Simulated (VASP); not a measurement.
# AlPCl2 in VASP: a series of runs

The runs below take AlPCl2 through single point, with PBE+D3(BJ).

All numbers are computed with VASP 6.6.1; they aren't measurements. Logs are shortened: lines on timing, memory, paths and dates and some standing lists are left out, and cuts for length are marked.

## 1. The cell of the first run

The cell holds a slab with vacuum, 4 atoms: a = 3.877 Å, b = 3.877 Å, c = 33.960 Å, α = 90.00°, β = 90.00°, γ = 120.00°.

## 2. Single point, PBE+D3(BJ)

INCAR reads:

```
SYSTEM = AlPCl2
PREC = Accurate ; ENCUT = 400
EDIFF = 1E-6 ; ISMEAR = 0
SIGMA = 0.02 ; LREAL = .FALSE.
LASPH = .TRUE. ; NELM = 120
ALGO = Normal ; ISIF = 2
LWAVE = .FALSE. ; LCHARG = .FALSE.
LDIPOL = .TRUE. ; IDIPOL = 3
DIPOL = 0.5 0.5 0.472 ; GGA = PE
IVDW = 12 ; NBANDS = 19
GGA_COMPAT = .FALSE. ; NELMDL = -8
```

KPOINTS reads:

```
Automatic mesh
0
G
  9 9 1
  0 0 0
```

POSCAR reads:

```
AlPCl2
1.0
    3.8770000000      0.0000000000      0.0000000000
   -1.9385000000      3.3575804905      0.0000000000
    0.0000000000      0.0000000000     33.9600000000
Al P Cl
1 1 2
Direct
    0.3333333333      0.6666666667      0.4829056052
    0.6666666667      0.3333333333      0.4610860507
    0.3333333333      0.6666666667      0.5425344344
    0.6666666667      0.3333333333      0.4021928560
```

Potentials or basis: VASP PAW PBE potentials, release 64 (Al, P, Cl).

On the command line:

```sh
> cat potpaw_PBE.64/Al/POTCAR potpaw_PBE.64/P/POTCAR potpaw_PBE.64/Cl/POTCAR > POTCAR
> mpirun -np 1 vasp_std > vasp.out
```

OUTCAR:

```text
SYSTEM = AlPCl2
   PREC = Accurate
   ENCUT = 400
   EDIFF = 1E-6
   ISMEAR = 0
   LREAL = .FALSE.
   LASPH = .TRUE.
   NELM = 120
   ISIF = 2
   GGA = PE
   IVDW = 12
   NELMDL = -8
 IVDW          = 12

 ion  position               nearest neighbor table
   1  0.333  0.667  0.483-   3 2.02   2 2.36   2 2.36   2 2.36
   2  0.667  0.333  0.461-   4 2.00   1 2.36   1 2.36   1 2.36
   3  0.333  0.667  0.543-   1 2.02
   4  0.667  0.333  0.402-   2 2.00

  LATTYP: Found a hexagonal cell.
 ALAT       =     3.8770000000
 C/A-ratio  =     8.7593500129

  Lattice vectors:

 A1 = (   3.8770000000,   0.0000000000,   0.0000000000)
 A2 = (  -1.9385000000,   3.3575804905,   0.0000000000)
 A3 = (   0.0000000000,   0.0000000000,  33.9600000000)

Analysis of symmetry for initial positions (statically):
=====================================================================
 Subroutine PRICEL returns:
 Original cell was already a primitive cell.

 Routine SETGRP: Setting up the symmetry group for a
 hexagonal supercell.

 Subroutine GETGRP returns: Found  6 space group operations
 (whereof  6 operations were pure point group operations)
 out of a pool of 24 trial point group operations.

The static configuration has the point symmetry C_3v.

Analysis of symmetry for dynamics (positions and initial velocities):
=====================================================================
 Subroutine PRICEL returns:
 Original cell was already a primitive cell.

 Routine SETGRP: Setting up the symmetry group for a
 hexagonal supercell.

 Subroutine GETGRP returns: Found  6 space group operations
 (whereof  6 operations were pure point group operations)
 out of a pool of 24 trial point group operations.

The dynamic configuration has the point symmetry C_3v.

 Subroutine INISYM returns: Found  6 space group operations
 (whereof  6 operations are pure point group operations),
 and found     1 'primitive' translations

----------------------------------------------------------------------------------------

                                     Primitive cell

  volume of cell :     442.0689

  direct lattice vectors                    reciprocal lattice vectors
     3.877000000  0.000000000  0.000000000     0.257931390  0.148916758  0.000000000
    -1.938500000  3.357580491  0.000000000     0.000000000  0.297833515  0.000000000
     0.000000000  0.000000000 33.960000000     0.000000000  0.000000000  0.029446408

  length of vectors
     3.877000000  3.877000000 33.960000000     0.297833515  0.297833515  0.029446408

  position of ions in fractional coordinates (direct lattice)
     0.333333333  0.666666667  0.482905605
     0.666666667  0.333333333  0.461086051
     0.333333333  0.666666667  0.542534434
     0.666666667  0.333333333  0.402192856

  ion indices of the primitive-cell ions
   primitive index   ion index
                 1           1
                 2           2
                 3           3
                 4           4

----------------------------------------------------------------------------------------

 KPOINTS: Automatic mesh

Automatic generation of k-mesh.
 Grid dimensions read from file:
 generate k-points for:    9    9    1

 Generating k-lattice:

  Cartesian coordinates                     Fractional coordinates (reciprocal lattice)
     0.028659043  0.016546306  0.000000000     0.111111111 -0.000000000  0.000000000
     0.000000000  0.033092613  0.000000000     0.000000000  0.111111111  0.000000000
     0.000000000  0.000000000  0.029446408     0.000000000  0.000000000  1.000000000

  Length of vectors
     0.033092613  0.033092613  0.029446408

  Shift w.r.t. Gamma in fractional coordinates (k-lattice)
     0.000000000  0.000000000  0.000000000

 Subroutine IBZKPT returns following result:
 ===========================================

 Found     12 irreducible k-points:

 Following reciprocal coordinates:
            Coordinates               Weight
  0.000000  0.000000  0.000000      1.000000
  0.111111  0.000000  0.000000      6.000000
  0.222222  0.000000  0.000000      6.000000
  0.333333  0.000000  0.000000      6.000000
  0.444444  0.000000  0.000000      6.000000
  0.111111  0.111111  0.000000      6.000000
  0.222222  0.111111  0.000000     12.000000
  0.333333  0.111111  0.000000     12.000000
  0.444444  0.111111  0.000000      6.000000
  0.222222  0.222222  0.000000      6.000000
  0.333333  0.222222  0.000000     12.000000
  0.333333  0.333333  0.000000      2.000000
   k-points           NKPTS =     12   k-points in BZ     NKDIM =     12   number of bands    NBANDS=     19
   number of dos      NEDOS =    301   number of ions     NIONS =      4
   total plane-waves  NPLWV = 175616
   dimension x,y,z NGX =    28 NGY =   28 NGZ =  224
   dimension x,y,z NGXF=    56 NGYF=   56 NGZF=  448
   ions per type =               1   1   2
   NGX,Y,Z   is equivalent  to a cutoff of  12.01, 12.01, 10.97 a.u.
   NGXF,Y,Z  is equivalent  to a cutoff of  24.01, 24.01, 21.93 a.u.
 SYSTEM =  AlPCl2
   PREC   = accura    normal or accurate (medium, high low for compatibility)
   ISTART =      0    job   : 0-new  1-cont  2-samecut
   ICHARG =      2    charge: 1-file 2-atom 10-const
   ISPIN  =      1    spin polarized calculation?
   LNONCOLLINEAR =      F non collinear calculations
   LSORBIT =      F    spin-orbit coupling
   LASPH  =      T    aspherical Exc in radial PAW
   ENCUT  =  400.0 eV  29.40 Ry    5.42 a.u.   6.32  6.32 55.38*2*pi/ulx,y,z
   NELM   =    120;   NELMIN=  2; NELMDL= -8     # of ELM steps
   EDIFF  = 0.1E-05   stopping-criterion for ELM
   LREAL  =      F    real-space projection
   EDIFFG = 0.1E-04   stopping-criterion for IOM
   NSW    =      0    number of steps for IOM
   IBRION =     -1    ionic relax: 0-MD 1-quasi-New 2-CG
   NFREE  =      0    steps in history (QN), initial steepest desc. (CG)
   ISIF   =      2    stress and relaxation
   ISYM   =      2    0-nonsym 1-usesym 2-fastsym
   POTIM  = 0.5000    time-step for ionic-motion
   TEBEG  =    0.0;   TEEND  =   0.0 temperature during run
   PSTRESS=    0.0 pullay stress
   NELECT =      22.0000    total number of electrons
   NUPDOWN=      -1.0000    fix difference up-down
   EMIN   =  10.00;   EMAX   =-10.00  energy-range for DOS
   EFERMI =   0.00;   METHOD = LEGACY
   ISMEAR =     0;   SIGMA  =   0.02  broadening in eV -4-tet -1-fermi 0-gaus
   EFERMI_NEDOS =   21; number of points for ismear=-14 and -15
   IALGO  =     38    algorithm
   IMIX   =      4    mixing-type and parameters
     AMIX     =   0.40;   BMIX     =  1.00
     AMIX_MAG =   1.60;   BMIX_MAG =  1.00
  volume/ion in A,a.u.               =     110.52       745.81
  Fermi-wavevector in a.u.,A,eV,Ry     =   0.602170  1.137936  4.933590  0.362609
  Thomas-Fermi vector in A             =   1.654678
   LORBIT       =      0    0 simple, 1 ext, 2 COOP (PROOUT), +10 PAW based schemes
   GGA     = PE    functional components
   LHFCALC =     F    Hartree Fock is set to
   AEXX    =    0.0000 exact exchange contribution
   IVDW    =    12    specifies the selected vdW correction
   LEPSILON=     F    determine dielectric tensor
   LRPA    =     F    only Hartree local field effects (RPA)
 non-spin polarized calculation
 Gauss-broadening in eV      SIGMA  =   0.02
  energy-cutoff  :      400.00
  volume of cell :      442.07
 maximum number of plane-waves:      8059
 NGX is ok and might be reduce to    28
   NGX = 13   NGY = 13   NGZ =111

 dipolmoment           0.000000      0.000000     -0.000001 electrons x Angstroem

 number of electron      21.9999995 magnetization

 dipolmoment           0.000000      0.000000      0.093802 electrons x Angstroem

 Free energy of the ion-electron system (eV)
  ---------------------------------------------------
  ext. energy  EPLUGINS =         0.00000000
  ---------------------------------------------------
  free energy    TOTEN  =       -15.96519280 eV

  energy without entropy =      -15.96519280  energy(sigma->0) =      -15.96519280

 E-fermi :  -4.3433     XC(G=0):  -2.0999

 val. band max:       -4.4600710383   @ k =   0.0000   0.0000   0.0000
 cond. band min:      -2.6033257080   @ k =   0.0000   0.0000   0.0000
 fundamental gap:      1.8567453303
 Fermi energy:        -4.3432927324

 k-point     1 :       0.0000    0.0000    0.0000
  band No.  band energies     occupation
      1     -20.7428      2.00000
      2     -18.8963      2.00000
      3     -14.9879      2.00000
      4     -10.1159      2.00000
      5      -7.7846      2.00000
      6      -7.4645      2.00000
[... 11 lines left out ...]
     18       1.9443      0.00000
     19       2.0304      0.00000

 k-point     2 :       0.1111    0.0000    0.0000
  band No.  band energies     occupation
      1     -20.7181      2.00000
      2     -18.8707      2.00000
      3     -14.9075      2.00000
      4     -10.0891      2.00000
      5      -7.8162      2.00000
      6      -7.7443      2.00000
[... 11 lines left out ...]
     18       2.0602      0.00000
     19       2.1980      0.00000

 k-point     3 :       0.2222    0.0000    0.0000
  band No.  band energies     occupation
      1     -20.6545      2.00000
      2     -18.8047      2.00000
      3     -14.6829      2.00000
      4     -10.0359      2.00000
      5      -8.4520      2.00000
      6      -7.8780      2.00000
[... 11 lines left out ...]
     18       2.1599      0.00000
     19       2.6801      0.00000

 k-point     4 :       0.3333    0.0000    0.0000
  band No.  band energies     occupation
      1     -20.5805      2.00000
      2     -18.7275      2.00000
      3     -14.3768      2.00000
      4     -10.0649      2.00000
      5      -9.1189      2.00000
      6      -8.0442      2.00000
[... 11 lines left out ...]
     18       2.8704      0.00000
     19       3.4117      0.00000

 k-point     5 :       0.4444    0.0000    0.0000
  band No.  band energies     occupation
      1     -20.5311      2.00000
      2     -18.6759      2.00000
      3     -14.1309      2.00000
      4     -10.2675      2.00000
      5      -9.3805      2.00000
      6      -8.2018      2.00000
[... 11 lines left out ...]
     18       3.9549      0.00000
     19       4.1937      0.00000

 k-point     6 :       0.1111    0.1111    0.0000
  band No.  band energies     occupation
      1     -20.6739      2.00000
      2     -18.8248      2.00000
      3     -14.7546      2.00000
      4     -10.0478      2.00000
      5      -8.2074      2.00000
      6      -7.8743      2.00000
[... 11 lines left out ...]
     18       2.1632      0.00000
     19       2.5262      0.00000

 k-point     7 :       0.2222    0.1111    0.0000
  band No.  band energies     occupation
      1     -20.6049      2.00000
      2     -18.7531      2.00000
      3     -14.4857      2.00000
      4     -10.0212      2.00000
      5      -8.8294      2.00000
      6      -8.0643      2.00000
[... 11 lines left out ...]
     18       2.7420      0.00000
     19       3.1704      0.00000

 k-point     8 :       0.3333    0.1111    0.0000
  band No.  band energies     occupation
      1     -20.5429      2.00000
      2     -18.6883      2.00000
      3     -14.1977      2.00000
      4     -10.1302      2.00000
      5      -9.2707      2.00000
      6      -8.2475      2.00000
[... 11 lines left out ...]
     18       3.4853      0.00000
     19       3.8446      0.00000

 k-point     9 :       0.4444    0.1111    0.0000
  band No.  band energies     occupation
      1     -20.5180      2.00000
      2     -18.6623      2.00000
      3     -14.0637      2.00000
      4     -10.2565      2.00000
      5      -9.3767      2.00000
      6      -8.3130      2.00000
[... 11 lines left out ...]
     18       3.9976      0.00000
     19       4.5993      0.00000

 k-point    10 :       0.2222    0.2222    0.0000
  band No.  band energies     occupation
      1     -20.5477      2.00000
      2     -18.6933      2.00000
      3     -14.2255      2.00000
      4     -10.0485      2.00000
      5      -9.1093      2.00000
      6      -8.4662      2.00000
[... 11 lines left out ...]
     18       3.3351      0.00000
     19       3.9523      0.00000

 k-point    11 :       0.3333    0.2222    0.0000
  band No.  band energies     occupation
      1     -20.5097      2.00000
      2     -18.6536      2.00000
      3     -14.0263      2.00000
      4     -10.1053      2.00000
      5      -9.2848      2.00000
      6      -8.7245      2.00000
[... 11 lines left out ...]
     18       4.3070      0.00000
     19       4.4550      0.00000

 k-point    12 :       0.3333    0.3333    0.0000
  band No.  band energies     occupation
      1     -20.4966      2.00000
      2     -18.6399      2.00000
      3     -13.9547      2.00000
      4     -10.0273      2.00000
      5      -9.2586      2.00000
      6      -9.0384      2.00000
[... 11 lines left out ...]
     18       4.3449      0.00000
     19       4.5485      0.00000

------------------------ aborting loop because EDIFF is reached ----------------------------------------

 vacuum level on the upper side and lower side of the slab       (xc-potential included)         0.633        -0.647

 Edisp (eV)   -0.70927

 E8    (eV) :    -0.2869

  FORCE on cell =-STRESS in cart. coord.  units (eV):
  Direction    XX          YY          ZZ          XY          YZ          ZX
  --------------------------------------------------------------------------------------
  -------------------------------------------------------------------------------------
  Total       0.95749     0.95749     6.01078     0.00000    -0.00000    -0.00000
  in kB       3.47021     3.47021    21.78468     0.00000    -0.00000    -0.00000
  external pressure =        9.58 kB  Pullay stress =        0.00 kB

 VOLUME and BASIS-vectors are now :
 -----------------------------------------------------------------------------
  energy-cutoff  :      400.00
  volume of cell :      442.07
      direct lattice vectors                 reciprocal lattice vectors
     3.877000000  0.000000000  0.000000000     0.257931390  0.148916758  0.000000000
    -1.938500000  3.357580491  0.000000000     0.000000000  0.297833515  0.000000000
     0.000000000  0.000000000 33.960000000     0.000000000  0.000000000  0.029446408

 POSITION                                       TOTAL-FORCE (eV/Angst)
 -----------------------------------------------------------------------------------
     -0.00000      2.23839     16.39947        -0.000000     -0.000000     -0.816804
      1.93850      1.11919     15.65848         0.000000      0.000000      0.731753
     -0.00000      2.23839     18.42447         0.000000     -0.000000      1.432921
      1.93850      1.11919     13.65847         0.000000     -0.000000     -1.347870
 -----------------------------------------------------------------------------------
    total drift:                               -0.000000     -0.000000      0.000164

  FREE ENERGIE OF THE ION-ELECTRON SYSTEM (eV)
  ---------------------------------------------------
  free  energy   TOTEN  =       -16.6744592564 eV

  energy  without entropy=      -16.6744592564  energy(sigma->0) =      -16.67445926

 vacuum level on the upper side and lower side of the slab         2.477         1.174
```

Wall time 2.7 min (1 thread of Intel Xeon 8481C, shared host); peak memory 0.45 GiB.

What came out:

| Item | Value |
| --- | --- |
| Free energy | -16.6745 eV |
| Largest force | 1.433 eV/Å |
| Band gap on the k mesh | 1.86 eV |
| Dispersion energy per atom | -0.177 eV |

Forces on the atoms (eV/Å):
```
Al   0.000  0.000 -0.817
P    0.000  0.000  0.732
Cl   0.000  0.000  1.433
Cl   0.000  0.000 -1.348
```

Levels at points of the mesh, in eV from the valence-band top:
```csv
k point,band 7,band 8,band 9,band 10,band 11,band 12,band 13,band 14,band 15,band 16
"(0.00, 0.00, 0.00)",-3.00,-1.42,-1.42,0.00,0.00,1.86,3.69,4.92,4.92,5.36
```

## 3. Single point, PBE+D3(BJ)

INCAR reads:

```
PREC = Accurate
ENCUT = 400
EDIFF = 1E-6
ISMEAR = 0
SIGMA = 0.02
LREAL = F
LASPH = T
NELM = 120
ALGO = Normal
ISIF = 2
LWAVE = F
LCHARG = F
LDIPOL = T
IDIPOL = 3
DIPOL = 0.5 0.5 0.472
GGA = PE
IVDW = 12
NBANDS = 19
GGA_COMPAT = F
NELMDL = -8
```

KPOINTS reads:

```
regular mesh
0
Gamma
  9 9 1
```

POSCAR reads:

```
AlPCl2
1.0
    3.8770000000      0.0000000000      0.0000000000
   -1.9385000000      3.3575804905      0.0000000000
    0.0000000000      0.0000000000     33.9600000000
Al P Cl
1 1 2
Direct
    0.3333333333      0.6666666667      0.4834718539
    0.6666666667      0.3333333333      0.4604802882
    0.3333333333      0.6666666667      0.5463035745
    0.6666666667      0.3333333333      0.3984237159
```

Potentials or basis: VASP PAW PBE potentials, release 64 (Al, P, Cl).

On the command line:

```sh
> cat potpaw_PBE.64/Al/POTCAR potpaw_PBE.64/P/POTCAR potpaw_PBE.64/Cl/POTCAR > POTCAR
> mpirun -np 1 vasp_std > vasp.out
```

It took 3.8 min on 1 thread of Intel Xeon (Emerald Rapids), shared host; peak memory 0.45 GiB.

It converged, with:

* Free energy: -16.7485 eV
* Largest force: 0.679 eV/Å
* Band gap on the k mesh: 1.81 eV
* Dispersion energy per atom: -0.172 eV

Forces on the atoms (eV/Å):
```
Al   0.000  0.000  0.556
P    0.000  0.000 -0.624
Cl   0.000  0.000 -0.610
Cl   0.000  0.000  0.679
```

Levels at points of the mesh, in eV from the valence-band top:
| k point | band 8 | band 9 | band 10 | band 11 | band 12 | band 13 | band 14 | band 15 |
| --- | --- | --- | --- | --- | --- | --- | --- | --- |
| (0.00, 0.00, 0.00) | -0.98 | -0.98 | 0.00 | 0.00 | 1.81 | 3.39 | 5.02 | 5.02 |
